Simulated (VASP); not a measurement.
# TiO2 (I4_1/amd) in VASP: relaxation of cell and atoms with PBE+U

Aim: the relaxation of cell and atoms of TiO2 with PBE+U.

All numbers are computed with VASP 6.6.1; they aren't measurements. Logs are shortened: lines on timing, memory, paths and dates and some standing lists are left out, and cuts for length are marked.

**1. The cell of the first run**

Symmetry: I4_1/amd, No. 141, tetragonal system. Conventional cell: a = 3.785 Å, b = 3.785 Å, c = 9.514 Å, α = 90.00°, β = 90.00°, γ = 90.00°. Within 2.6 Å of Ti (site symmetry -4m2) lie 6 O at 1.94 to 1.97 Å. Within 2.6 Å of O (site symmetry 2mm) lie 3 Ti at 1.94 to 1.97 Å and 2 O at 2.45 Å.

**2. Relaxation of cell and atoms, PBE+U**

The input, INCAR:

```
PREC = Accurate
ENCUT = 600
EDIFF = 1E-6
ISMEAR = 0
SIGMA = 0.1
LREAL = F
LASPH = T
NELM = 150
ALGO = Normal
ISIF = 3
LWAVE = F
LCHARG = F
LMAXMIX = 4
LDAU = T
LDAUTYPE = 2
LDAUL = 2 -1
LDAUU = 4 0
LDAUJ = 0 0
LDAUPRINT = 1
GGA = PE
IBRION = 2
NSW = 100
EDIFFG = -0.05
```

The input, KPOINTS:

```
regular mesh
0
Gamma
  8 8 8
```

The input, POSCAR:

```
TiO2
1.0
   -1.8925000000      1.8925000000      4.7570000000
    1.8925000000     -1.8925000000      4.7570000000
    1.8925000000      1.8925000000     -4.7570000000
Ti O
2 4
Direct
    0.0000000000      0.0000000000      0.0000000000
    0.7500000000      0.2500000000      0.5000000000
    0.2066000000      0.2066000000      0.0000000000
    0.9566000000      0.4566000000      0.5000000000
    0.5434000000      0.0434000000      0.5000000000
    0.7934000000      0.7934000000      0.0000000000
```

Potentials or basis: VASP PAW PBE potentials, release 64 (Ti_sv, O).

Command:

```sh
$ cat potpaw_PBE.64/Ti_sv/POTCAR potpaw_PBE.64/O/POTCAR > POTCAR
$ mpirun -np 1 vasp_std > vasp.out
```

OUTCAR:

```text
PREC = Accurate
   ENCUT = 600
   EDIFF = 1E-6
   ISMEAR = 0
   LREAL = F
   LASPH = T
   NELM = 150
   ISIF = 3
   GGA = PE
   IBRION = 2
   NSW = 100
   EDIFFG = -0.05

 ion  position               nearest neighbor table
   1  0.000  0.000  0.000-   5 1.94   4 1.94   5 1.94   4 1.94   3 1.97   6 1.97
   2  0.750  0.250  0.500-   6 1.94   3 1.94   6 1.94   3 1.94   4 1.97   5 1.97
   3  0.207  0.207  0.000-   2 1.94   2 1.94   1 1.97
   4  0.957  0.457  0.500-   1 1.94   1 1.94   2 1.97
   5  0.543  0.043  0.500-   1 1.94   1 1.94   2 1.97
   6  0.793  0.793  0.000-   2 1.94   2 1.94   1 1.97

  LATTYP: Found a body centered tetragonal cell.
 ALAT       =     3.7850000000
 C/A-ratio  =     2.5136063408

  Lattice vectors:

 A1 = (  -1.8925000000,   1.8925000000,   4.7570000000)
 A2 = (   1.8925000000,  -1.8925000000,   4.7570000000)
 A3 = (   1.8925000000,   1.8925000000,  -4.7570000000)

Analysis of symmetry for initial positions (statically):
=====================================================================
 Subroutine PRICEL returns:
 Original cell was already a primitive cell.

 Routine SETGRP: Setting up the symmetry group for a
 body centered tetragonal supercell.

 Subroutine GETGRP returns: Found 16 space group operations
 (whereof  8 operations were pure point group operations)
 out of a pool of 16 trial point group operations.

The static configuration has the point symmetry D_2d.
 The point group associated with its full space group is D_4h.

Analysis of symmetry for dynamics (positions and initial velocities):
=====================================================================
 Subroutine PRICEL returns:
 Original cell was already a primitive cell.

 Routine SETGRP: Setting up the symmetry group for a
 body centered tetragonal supercell.

 Subroutine GETGRP returns: Found 16 space group operations
 (whereof  8 operations were pure point group operations)
 out of a pool of 16 trial point group operations.

The dynamic configuration has the point symmetry D_2d.
 The point group associated with its full space group is D_4h.

 Subroutine INISYM returns: Found 16 space group operations
 (whereof  8 operations are pure point group operations),
 and found     1 'primitive' translations

----------------------------------------------------------------------------------------

                                     Primitive cell

  volume of cell :      68.1499

  direct lattice vectors                    reciprocal lattice vectors
    -1.892500000  1.892500000  4.757000000     0.000000000  0.264200793  0.105108262
     1.892500000 -1.892500000  4.757000000     0.264200793  0.000000000  0.105108262
     1.892500000  1.892500000 -4.757000000     0.264200793  0.264200793  0.000000000

  length of vectors
     5.458219627  5.458219627  5.458219627     0.284341002  0.284341002  0.373636344

  position of ions in fractional coordinates (direct lattice)
     0.000000000  0.000000000  0.000000000
     0.750000000  0.250000000  0.500000000
     0.206600000  0.206600000  0.000000000
     0.956600000  0.456600000  0.500000000
     0.543400000  0.043400000  0.500000000
     0.793400000  0.793400000  0.000000000

  ion indices of the primitive-cell ions
   primitive index   ion index
                 1           1
                 2           2
                 3           3
                 4           4
                 5           5
                 6           6

----------------------------------------------------------------------------------------

 KPOINTS: regular mesh

Automatic generation of k-mesh.
 Grid dimensions read from file:
 generate k-points for:    8    8    8

 Generating k-lattice:

  Cartesian coordinates                     Fractional coordinates (reciprocal lattice)
     0.000000000  0.033025099  0.013138533     0.125000000  0.000000000  0.000000000
[... 73 lines left out ...]
   EFERMI =   0.00;   METHOD = LEGACY
   ISMEAR =     0;   SIGMA  =   0.10  broadening in eV -4-tet -1-fermi 0-gaus
   EFERMI_NEDOS =   21; number of points for ismear=-14 and -15
   IALGO  =     38    algorithm
   IMIX   =      4    mixing-type and parameters
     AMIX     =   0.40;   BMIX     =  1.00
     AMIX_MAG =   1.60;   BMIX_MAG =  1.00
  volume/ion in A,a.u.               =      11.36        76.65
  Fermi-wavevector in a.u.,A,eV,Ry     =   1.456578  2.752532 28.866366  2.121618
  Thomas-Fermi vector in A             =   2.573479
   LORBIT       =      0    0 simple, 1 ext, 2 COOP (PROOUT), +10 PAW based schemes
 LDA+U is selected, type is set to LDAUTYPE =  2
   angular momentum for each species LDAUL =     2   -1
   U (eV)           for each species LDAUU =   4.0  0.0
   J (eV)           for each species LDAUJ =   0.0  0.0
   GGA     = PE    functional components
   LHFCALC =     F    Hartree Fock is set to
   AEXX    =    0.0000 exact exchange contribution
   IVDW    =     0    specifies the selected vdW correction
   LEPSILON=     F    determine dielectric tensor
   LRPA    =     F    only Hartree local field effects (RPA)
 conjugate gradient relaxation of ions
 non-spin polarized calculation
 Gauss-broadening in eV      SIGMA  =   0.10
  energy-cutoff  :      600.00
  volume of cell :       68.15
 maximum number of plane-waves:      2299
 NGX is ok and might be reduce to    48

--------------------------------------- Ionic step        1  -------------------------------------------

 number of electron      48.0000000 magnetization

 Free energy of the ion-electron system (eV)
  ---------------------------------------------------
  ext. energy  EPLUGINS =         0.00000000
  ---------------------------------------------------
  free energy    TOTEN  =       -48.34335725 eV

  energy without entropy =      -48.34335725  energy(sigma->0) =      -48.34335725

------------------------ aborting loop because EDIFF is reached ----------------------------------------

  FORCE on cell =-STRESS in cart. coord.  units (eV):
  Direction    XX          YY          ZZ          XY          YZ          ZX
  --------------------------------------------------------------------------------------
  -------------------------------------------------------------------------------------
  Total        5.5155378      5.5155378      6.6990034      0.0000000      0.0000000      0.0000000
  in kB      129.6682141    129.6682141    157.4910440      0.0000000      0.0000000      0.0000000
  external PRESSURE =     138.9424908 kB  Pullay stress =       0.0000000 kB
[... 141 lines left out ...]
  FREE ENERGIE OF THE ION-ELECTRON SYSTEM (eV)
  ---------------------------------------------------
  free  energy   TOTEN  =       -48.5214933801 eV

  energy  without entropy=      -48.5214933801  energy(sigma->0) =      -48.52149338

atom =   1  type =  1  l = 2

 onsite density matrix

spin component  1

  0.1024 -0.0000 -0.0000  0.0000  0.0000
 -0.0000  0.0975 -0.0000 -0.0000  0.0000
 -0.0000 -0.0000  0.2451 -0.0000  0.0000
  0.0000 -0.0000 -0.0000  0.0975 -0.0000
  0.0000  0.0000  0.0000 -0.0000  0.2396

spin component  2

  0.1024 -0.0000 -0.0000  0.0000  0.0000
 -0.0000  0.0975 -0.0000 -0.0000  0.0000
 -0.0000 -0.0000  0.2451 -0.0000  0.0000
  0.0000 -0.0000 -0.0000  0.0975 -0.0000
  0.0000  0.0000  0.0000 -0.0000  0.2396

 occupancies and eigenvectors

  o =  0.0975  v =  0.0000 -0.7302 -0.0000  0.6833 -0.0000  0.0000  0.0000  0.0000  0.0000  0.0000      0.0000  0.0000  0.0000  0.0000  0.0000  0.0000  0.0000  0.0000  0.0000  0.0000
  o =  0.0975  v =  0.0000  0.0000  0.0000  0.0000  0.0000  0.0000 -0.7302 -0.0000  0.6833 -0.0000      0.0000  0.0000  0.0000  0.0000  0.0000  0.0000  0.0000  0.0000  0.0000  0.0000
  o =  0.0975  v =  0.0000  0.0000  0.0000  0.0000  0.0000  0.0000  0.6833 -0.0000  0.7302  0.0000      0.0000  0.0000  0.0000  0.0000  0.0000  0.0000  0.0000  0.0000  0.0000  0.0000
  o =  0.0975  v =  0.0000  0.6833 -0.0000  0.7302  0.0000  0.0000  0.0000  0.0000  0.0000  0.0000      0.0000  0.0000  0.0000  0.0000  0.0000  0.0000  0.0000  0.0000  0.0000  0.0000
  o =  0.1024  v =  0.0000  0.0000  0.0000  0.0000  0.0000  1.0000  0.0000  0.0000  0.0000  0.0000      0.0000  0.0000  0.0000  0.0000  0.0000  0.0000  0.0000  0.0000  0.0000  0.0000
  o =  0.1024  v =  1.0000  0.0000  0.0000  0.0000  0.0000  0.0000  0.0000  0.0000  0.0000  0.0000      0.0000  0.0000  0.0000  0.0000  0.0000  0.0000  0.0000  0.0000  0.0000  0.0000
  o =  0.2396  v =  0.0000  0.0000  0.0000 -0.0000  1.0000  0.0000  0.0000  0.0000  0.0000  0.0000      0.0000  0.0000  0.0000  0.0000  0.0000  0.0000  0.0000  0.0000  0.0000  0.0000
  o =  0.2396  v =  0.0000  0.0000  0.0000  0.0000  0.0000  0.0000  0.0000  0.0000 -0.0000  1.0000      0.0000  0.0000  0.0000  0.0000  0.0000  0.0000  0.0000  0.0000  0.0000  0.0000
  o =  0.2451  v =  0.0000  0.0000  0.0000  0.0000  0.0000  0.0000 -0.0000  1.0000  0.0000 -0.0000      0.0000  0.0000  0.0000  0.0000  0.0000  0.0000  0.0000  0.0000  0.0000  0.0000
  o =  0.2451  v =  0.0000 -0.0000  1.0000  0.0000 -0.0000  0.0000  0.0000  0.0000  0.0000  0.0000      0.0000  0.0000  0.0000  0.0000  0.0000  0.0000  0.0000  0.0000  0.0000  0.0000

atom =   2  type =  1  l = 2

 onsite density matrix

spin component  1

  0.1024 -0.0000 -0.0000 -0.0000  0.0000
 -0.0000  0.0975  0.0000 -0.0000  0.0000
 -0.0000  0.0000  0.2451 -0.0000 -0.0000
 -0.0000 -0.0000 -0.0000  0.0975 -0.0000
  0.0000  0.0000 -0.0000 -0.0000  0.2396

spin component  2

  0.1024 -0.0000 -0.0000 -0.0000  0.0000
 -0.0000  0.0975  0.0000 -0.0000  0.0000
 -0.0000  0.0000  0.2451 -0.0000 -0.0000
 -0.0000 -0.0000 -0.0000  0.0975 -0.0000
  0.0000  0.0000 -0.0000 -0.0000  0.2396

 occupancies and eigenvectors

  o =  0.0975  v =  0.0000  0.7455 -0.0000 -0.6665 -0.0000  0.0000  0.0000  0.0000  0.0000  0.0000      0.0000  0.0000  0.0000  0.0000  0.0000  0.0000  0.0000  0.0000  0.0000  0.0000
  o =  0.0975  v =  0.0000  0.0000  0.0000  0.0000  0.0000  0.0000  0.7455 -0.0000 -0.6665 -0.0000      0.0000  0.0000  0.0000  0.0000  0.0000  0.0000  0.0000  0.0000  0.0000  0.0000
  o =  0.0975  v =  0.0000 -0.6665  0.0000 -0.7455 -0.0000  0.0000  0.0000  0.0000  0.0000  0.0000      0.0000  0.0000  0.0000  0.0000  0.0000  0.0000  0.0000  0.0000  0.0000  0.0000
  o =  0.0975  v =  0.0000  0.0000  0.0000  0.0000  0.0000  0.0000 -0.6665  0.0000 -0.7455 -0.0000      0.0000  0.0000  0.0000  0.0000  0.0000  0.0000  0.0000  0.0000  0.0000  0.0000
  o =  0.1024  v =  0.0000  0.0000  0.0000  0.0000  0.0000  1.0000  0.0000  0.0000  0.0000  0.0000      0.0000  0.0000  0.0000  0.0000  0.0000  0.0000  0.0000  0.0000  0.0000  0.0000
  o =  0.1024  v =  1.0000  0.0000  0.0000  0.0000  0.0000  0.0000  0.0000  0.0000  0.0000  0.0000      0.0000  0.0000  0.0000  0.0000  0.0000  0.0000  0.0000  0.0000  0.0000  0.0000
  o =  0.2396  v =  0.0000  0.0000 -0.0000  0.0000 -1.0000  0.0000  0.0000  0.0000  0.0000  0.0000      0.0000  0.0000  0.0000  0.0000  0.0000  0.0000  0.0000  0.0000  0.0000  0.0000
  o =  0.2396  v =  0.0000  0.0000  0.0000  0.0000  0.0000  0.0000  0.0000 -0.0000  0.0000 -1.0000      0.0000  0.0000  0.0000  0.0000  0.0000  0.0000  0.0000  0.0000  0.0000  0.0000
  o =  0.2451  v =  0.0000  0.0000  0.0000  0.0000  0.0000  0.0000  0.0000  1.0000 -0.0000 -0.0000      0.0000  0.0000  0.0000  0.0000  0.0000  0.0000  0.0000  0.0000  0.0000  0.0000
  o =  0.2451  v =  0.0000  0.0000  1.0000 -0.0000 -0.0000  0.0000  0.0000  0.0000  0.0000  0.0000      0.0000  0.0000  0.0000  0.0000  0.0000  0.0000  0.0000  0.0000  0.0000  0.0000

--------------------------------------- Ionic step        5  -------------------------------------------

 number of electron      48.0000002 magnetization

 Free energy of the ion-electron system (eV)
  ---------------------------------------------------
  ext. energy  EPLUGINS =         0.00000000
  ---------------------------------------------------
  free energy    TOTEN  =       -48.52289718 eV

  energy without entropy =      -48.52289718  energy(sigma->0) =      -48.52289718

 E-fermi :   3.5769     XC(G=0): -10.4437

 val. band max:        3.0730057035   @ k =  -0.3750   0.3750   0.0000
 cond. band min:       5.6398272844   @ k =   0.0000   0.0000   0.0000
 fundamental gap:      2.5668215810
 Fermi energy:         3.5769225730

 k-point     1 :       0.0000    0.0000    0.0000
  band No.  band energies     occupation
      1     -54.5446      2.00000
      2     -54.5012      2.00000
      3     -30.8719      2.00000
      4     -30.6903      2.00000
      5     -30.6903      2.00000
      6     -30.6362      2.00000
[... 733 lines left out ...]
     27       7.0009      0.00000
     28       7.0122      0.00000

 [... further k-points ...]

------------------------ aborting loop because EDIFF is reached ----------------------------------------

  FORCE on cell =-STRESS in cart. coord.  units (eV):
  Direction    XX          YY          ZZ          XY          YZ          ZX
  --------------------------------------------------------------------------------------
  -------------------------------------------------------------------------------------
  Total       -0.0509554     -0.0509554      0.0786334      0.0000000      0.0000000      0.0000000
  in kB       -1.1279316     -1.1279316      1.7406040      0.0000000      0.0000000      0.0000000
  external PRESSURE =      -0.1717531 kB  Pullay stress =       0.0000000 kB
[... 21 lines left out ...]
  FREE ENERGIE OF THE ION-ELECTRON SYSTEM (eV)
  ---------------------------------------------------
  free  energy   TOTEN  =       -48.5228971761 eV

  energy  without entropy=      -48.5228971761  energy(sigma->0) =      -48.52289718

 reached required accuracy - stopping structural energy minimisation
```

Run time: 23 min. Hardware: 1 thread of Intel Xeon 6975P-C (Granite Rapids), shared host; peak memory 0.41 GiB.

Results:

```yaml
Free_energy: -48.5229 eV
Relaxed_volume: 12.06 Å³/atom
Relaxed_cell: a = 5.570 Å, b = 5.570 Å, c = 5.570 Å, α = 139.43°, β = 139.43°, γ = 58.71°
Space_group_after_relaxing_to_0.1_Å: I4_1/amd (No. 141)
Energy_gained_by_relaxing: 29.9 meV/atom
Ionic_steps: 5
Pressure_after_relaxing: 0.0 GPa
Largest_force_after_relaxing: 0.013 eV/Å
Band_gap_on_the_k_mesh: 2.57 eV (least direct gap 2.87 eV)
```

Forces in eV/Å, atoms in the order of the input:
```
Ti   0.000  0.000  0.000
Ti   0.000  0.000  0.000
O    0.000  0.000 -0.013
O    0.000  0.000 -0.013
O    0.000  0.000  0.013
O    0.000  0.000  0.013
```

Stress tensor (GPa, compression positive):
```
-0.11  0.00  0.00
 0.00 -0.11  0.00
 0.00  0.00  0.17
```

Step by step:
| step | energy change (eV) | largest force (eV/Å) | pressure (GPa) | volume (Å³) |
| --- | --- | --- | --- | --- |
| 1 | 0.0000 | 0.4845 | 13.89 | 68.15 |
| 2 | 0.1303 | 0.6627 | -13.86 | 78.33 |
| 3 | -0.1781 | 0.1070 | -0.05 | 72.30 |
| 4 | -0.1781 | 0.0970 | 0.19 | 72.21 |
| 5 | -0.1795 | 0.0128 | -0.02 | 72.38 |

Final structure:
```xyz
6
Lattice="-1.9307 1.9307 4.8544 1.9307 -1.9307 4.8544 1.9307 1.9307 -4.8544" Properties=species:S:1:pos:R:3 pbc="T T T"
Ti    0.0000    0.0000    9.7087
Ti    0.0000    1.9307    2.4272
O     1.9307    1.9307   -2.8421
O     0.0000    1.9307    4.4395
O     0.0000    1.9307    0.4149
O     0.0000    0.0000    7.6964
```

Eigenvalues of the final occupation matrices:
| site | spin | trace | eigenvalues |
| --- | --- | --- | --- |
| site 1 d | 1 | 0.78 | 0.10 0.10 0.10 0.24 0.25 |
| site 1 d | 2 | 0.78 | 0.10 0.10 0.10 0.24 0.25 |
| site 2 d | 1 | 0.78 | 0.10 0.10 0.10 0.24 0.25 |
| site 2 d | 2 | 0.78 | 0.10 0.10 0.10 0.24 0.25 |
